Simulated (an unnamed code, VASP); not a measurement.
**TiAl2: VASP beside the unnamed code**

```
Ti Al
1.0
     1.94330   -5.99806    0.00000
     1.94330    5.99806    0.00000
     0.00000    0.00000    3.96502
Ti Al
2 4
Direct
  0.65667 0.34333 0.00000
  0.34333 0.65667 0.00000
  0.00000 0.00000 0.00000
  0.82780 0.17220 0.50000
  0.17220 0.82780 0.50000
  0.50000 0.50000 0.50000
```

Alike in both runs: functional r2SCAN; k mesh 8 × 8 × 8; occupations fermi-dirac, width 0.1 eV; no spin polarisation.

The unnamed code relaxed the structure, and its values are those at the end. VASP's run is a single point on that final structure, the one shown.

|  | VASP | unnamed code |
| --- | --- | --- |
| version | VASP 6.6.1 | unnamed code |
| potentials or method | VASP PAW PBE potentials, release 64 (Ti_sv, Al) | PAW plane waves |
| plane-wave cutoff (eV) | 520 | 500 |
| valence electrons in the cell | 36 | 36 |

```csv
,VASP,unnamed code,unnamed code less VASP
pressure (GPa),2.4,2.4,0.00
rms of the force components (eV/Å),0.003,0.003,-0.0004
```

VASP's potentials were made for PBE, not for r2SCAN. The unnamed code's warnings: stress scf threshold loose.

How long it took:

|  | VASP | unnamed code |
| --- | --- | --- |
| wall time | not given | 38 s |
| run on | 1 core | 2 threads |
| processor | Intel Xeon Platinum 8488C (Sapphire Rapids) | Intel Xeon Platinum 8488C (Sapphire Rapids) |
| launch command | `mpirun -np 1 vasp_std > vasp.out` | `dft run input.yaml --threads 2 --pin off --max-ram 5632MiB --backend cpu --events-out ev --progress --plain --runs-dir out` |

Each time is that of a single run on a host shared with other jobs, which can slow it. The unnamed code's time covers its whole relaxation, of 2 steps. The unnamed code was a development build. These times show the scale of the cost.
